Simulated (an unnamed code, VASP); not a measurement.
## One calculation of HfO2, two programs

File INCAR:

```
ALGO = Normal
EDIFF = 1E-6
ENCUT = 600
GGA = PE
GGA_COMPAT = False
ISIF = 2
ISMEAR = 0
LASPH = True
LCHARG = True
LELF = True
LREAL = False
LVHAR = True
LWAVE = False
NBANDS = 18
NELM = 120
PREC = Accurate
SIGMA = 0.01
```

The input KPOINTS:

```
k-points
0
Gamma
  4 4 4
```

File POSCAR:

```
HfO2
1.0
    0.0000000000      2.4152430200      2.4152430200
    2.4152430200      0.0000000000      2.4152430200
    2.4152430200      2.4152430200      0.0000000000
Hf O
1 2
Direct
    0.0000000000      0.0000000000      0.0000000000
    0.2500000000      0.2500000000      0.2500000000
    0.7500000000      0.7500000000      0.7500000000
```

Input for the unnamed code:

```yaml
crystal:
  lattice:
    - [0.0, 2.41524302, 2.41524302]
    - [2.41524302, 0.0, 2.41524302]
    - [2.41524302, 2.41524302, 0.0]
  atoms:
    - { symbol: Hf, position: [0.0, 0.0, 0.0] }
    - { symbol: O, position: [0.25, 0.25, 0.25] }
    - { symbol: O, position: [0.75, 0.75, 0.75] }
basis:
  precision: f64
  xc_grid: 2
  ecutwfc: 700
  ecutrho_ratio: 4
kpoints:
  mp_grid: { grid: [4, 4, 4], shift: [0, 0, 0] }
hamiltonian:
  xc: pbe
  dispersion: none
  pseudopotentials:
    kind: paw
    paw:
      Hf: "pseudopotentials/Hf.paw"
      O: "pseudopotentials/O.paw"
magnetization:
  spin_polarized: false
scf:
  lower_state_search: "off"
  max_iter: 200
  occupations: { method: fixed }
  convergence: { dr2_threshold: "1e-10 eV" }
output:
  forces: true
  stress: true
  eigenvalues: true
```

Alike in both runs: task single point; functional PBE; k mesh 4 × 4 × 4; no spin polarisation.

```csv
,VASP,unnamed code
version,VASP 6.6.1,unnamed-code-dev
potentials or method,"VASP PAW PBE potentials, release 64 (Hf_pv, O), cutoff 600 eV",hard PAW set made for 700 eV
occupations,"gaussian, width 0.01 eV",fixed
```

```tsv
	VASP	unnamed code	unnamed code less VASP
gap on the k mesh at the Fermi level (eV)	4.19	4.11	-0.080
```

The k mesh is coarse, so the values compare programs but aren't converged. Neither program's run includes spin-orbit coupling.
